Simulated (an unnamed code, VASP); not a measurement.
## Two plane-wave programs on ZnS

The input INCAR:

```
SYSTEM = ZnS
PREC = Accurate
ENCUT = 520
EDIFF = 1E-6
ISMEAR = -1
SIGMA = 0.02
LREAL = .False.
LASPH = .True.
NELM = 80
ALGO = Normal
ISIF = 2
LWAVE = .False.
LCHARG = .True.
GGA = PE
LELF = .True.
LVHAR = .True.
NBANDS = 26
```

Contents of KPOINTS:

```
regular mesh
0
Gamma
  12 12 4
  0 0 0
```

The input POSCAR:

```
ZnS
1.0
    3.8054275129      0.0000000000      0.0000000000
   -1.9027137565      3.2955968985      0.0000000000
    0.0000000000      0.0000000000      6.2440175566
Zn S
2 2
Direct
    0.3333333333      0.6666666667      0.0053397759
    0.6666666667      0.3333333333      0.5053397759
    0.3333333333      0.6666666667      0.3796602241
    0.6666666667      0.3333333333      0.8796602241
```

Input for the unnamed code:

```yaml
crystal:
  lattice:
    - [3.8054275129, 0.0, 0.0]
    - [-1.9027137565, 3.2955968985, 0.0]
    - [0.0, 0.0, 6.2440175566]
  atoms:
    - { symbol: Zn, position: [0.3333333333, 0.6666666667, 0.0053397759] }
    - { symbol: Zn, position: [0.6666666667, 0.3333333333, 0.5053397759] }
    - { symbol: S, position: [0.3333333333, 0.6666666667, 0.3796602241] }
    - { symbol: S, position: [0.6666666667, 0.3333333333, 0.8796602241] }
kpoints:
  mp_grid: { grid: [12, 12, 4] }
  band_path:
    path:
      - [[0.0, 0.0, 0.0], [0.5, 0.0, 0.0], [0.333333333333, 0.333333333333, 0.0], [0.0, 0.0, 0.0], [0.0, 0.0, 0.5], [0.5, 0.0, 0.5], [0.333333333333, 0.333333333333, 0.5], [0.0, 0.0, 0.5]]
      - [[0.5, 0.0, 0.5], [0.5, 0.0, 0.0]]
      - [[0.333333333333, 0.333333333333, 0.5], [0.333333333333, 0.333333333333, 0.0]]
    npoints: 10
hamiltonian:
  xc: pbe
scf:
  occupations: { method: fermi_dirac, width: 0.02 }
  n_extra_bands: 5
output:
  forces: true
  stress: true
  eigenvalues: true
```

Alike in both runs: task single point; functional PBE; k mesh 12 × 12 × 4; occupations fermi-dirac, width 0.02 eV; no spin polarisation.

```csv
,VASP,unnamed code
version,VASP 6.6.1,unnamed code
potentials or method,"VASP PAW PBE potentials, release 64 (Zn, S)","plane waves, PAW"
plane-wave cutoff (eV),520,420
valence electrons in the cell,36,36
```

```tsv
	VASP	unnamed code	unnamed code less VASP
gap on the k mesh at the Fermi level (eV)	2.22	2.21	-0.005
pressure (GPa)	2.4	2.3	-0.16
```

The functional is the same, so the differences come from potentials, cutoffs and numerics.

Run times:

- unnamed code: 4.5 s of wall time on 2 threads (processor not recorded), started by `dft run input.yaml --threads 2 --pin off --max-ram 2211MiB --backend cpu --events-out ev --progress --plain --runs-dir out`.

Each time is that of a single run on a shared host, so it is rough. A time includes anything else that the run computed. The unnamed code was a development build.
